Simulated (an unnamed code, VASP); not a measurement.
## Cd3In3O2: VASP beside the unnamed code

```xyz
8
Lattice="3.3423 0.0000 0.0000 -1.6712 2.8945 0.0000 0.0000 0.0000 17.1418" Properties=species:S:1:pos:R:3 pbc="T T T"
Cd    0.0000    1.9297    3.3253
Cd    1.6712    0.9648   13.8165
Cd    0.0000    0.0000    8.5709
In    0.0000    0.0000    0.0000
In    0.0000    1.9297   11.2487
In    1.6712    0.9648    5.8931
O     0.0000    1.9297    1.0984
O     1.6712    0.9648   16.0434
```

Alike in both runs: functional PBE; k mesh 12 × 12 × 2; occupations gaussian, width 0.1 eV; no spin polarisation.

The unnamed code relaxed the structure, and its values are those at the end. VASP's run is a single point on that final structure, the one shown.

```csv
,VASP,unnamed code
version,VASP 6.6.1,unnamed code
potentials or method,"VASP PAW PBE potentials, release 64 (Cd, In_d, O)","scalar-relativistic, plane waves, PAW"
plane-wave cutoff (eV),520,420
valence electrons in the cell,87,111
```

VASP gave:

```
gap on the k mesh at the Fermi level (eV) : none
pressure (GPa)                            : 0.2
rms of the force components (eV/Å)        : 0.023
```

Q: Estimate the unnamed code's values.

A: gap on the k mesh at the Fermi level (eV): none; pressure (GPa): 0.0; rms of the force components (eV/Å): 0.002.

A gap of «none» marks a metal or a gap that the smearing closes. VASP's potentials hold 87 valence electrons a cell and the unnamed code's 111, so a difference there can come from the potentials and not from the codes.

Time and hardware:

|  | VASP | unnamed code |
| --- | --- | --- |
| wall time | not given | 46 s |
| run on | 1 core | 1 thread |
| processor | AMD EPYC 9R45 (Zen 5) | Intel Xeon 6975P-C (Granite Rapids) |
| launch command | `mpirun -np 1 vasp_std > vasp.out` | `dft run input.yaml --threads 1 --pin off --max-ram 2560MiB --backend cpu --events-out ev --progress --plain --runs-dir out` |

Each run was timed once on a host shared with other jobs, which can slow it. The unnamed code's time covers its whole relaxation, of 4 steps. The unnamed code was a development build.
